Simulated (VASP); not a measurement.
Write the native input for VASP 6.6.1 that does the following.

```yaml
Task: single point
Functional: PBEsol
Dispersion: D4
Potentials_or_basis: VASP PAW PBE potentials, release 64 (S, Ta_pv)
Cutoff: 400 eV
k_mesh: 12 × 12 × 1
Occupations: gaussian, width 0.04 eV
Spin: no spin polarisation
Dipole_correction: yes
Further_INCAR_settings: ALGO = Normal; EDIFF = 1e-06; NBANDS = 18; NELMDL = -8
```

The structure of TaS2 lies in POSCAR:

```
TaS2
1.0
    3.2678454679      0.0000000000      0.0000000000
   -1.6339227340      2.8300371909      0.0000000000
    0.0000000000      0.0000000000     24.6800000000
S Ta
2 1
Direct
    0.6666666667      0.3333333333      0.5747766473
    0.6666666667      0.3333333333      0.7016072887
    0.3333333333      0.6666666667      0.6380589220
```

These files were run (other wordings do the same):

INCAR

```
  PREC = Accurate
  ENCUT = 400
  EDIFF = 1E-6
  ISMEAR = 0
  SIGMA = 0.04
  LREAL = F
  LASPH = T
  NELM = 120
  ALGO = Normal
  ISIF = 2
  LWAVE = F
  LCHARG = F
  LDIPOL = T
  IDIPOL = 3
  DIPOL = 0.5 0.5 0.638
  GGA = PS
  IVDW = 13
  NBANDS = 18
  GGA_COMPAT = F
  NELMDL = -8
```

KPOINTS

```
regular mesh
0
Gamma
  12 12 1
```

Potentials or basis: VASP PAW PBE potentials, release 64 (S, Ta_pv).

Launch:

```console
$ cat potpaw_PBE.64/S/POTCAR potpaw_PBE.64/Ta_pv/POTCAR > POTCAR
$ mpirun -np 1 vasp_std > vasp.out
```

It gave:

* Largest force: 0.082 eV/Å
* Band gap on the k mesh: zero (an odd number of electrons rules out a gap without spin polarisation)
* Dispersion energy per atom: -0.125 eV

Caveat: the PAW data sets were made with another functional, which shifts forces and pressure a little; spin-orbit coupling is left out, which moves the levels of the heavy elements.

Run time: 110 s on 1 thread of Intel(R) Xeon(R) Platinum 8488C (Sapphire Rapids), on a shared host, peak memory 0.29 GiB.
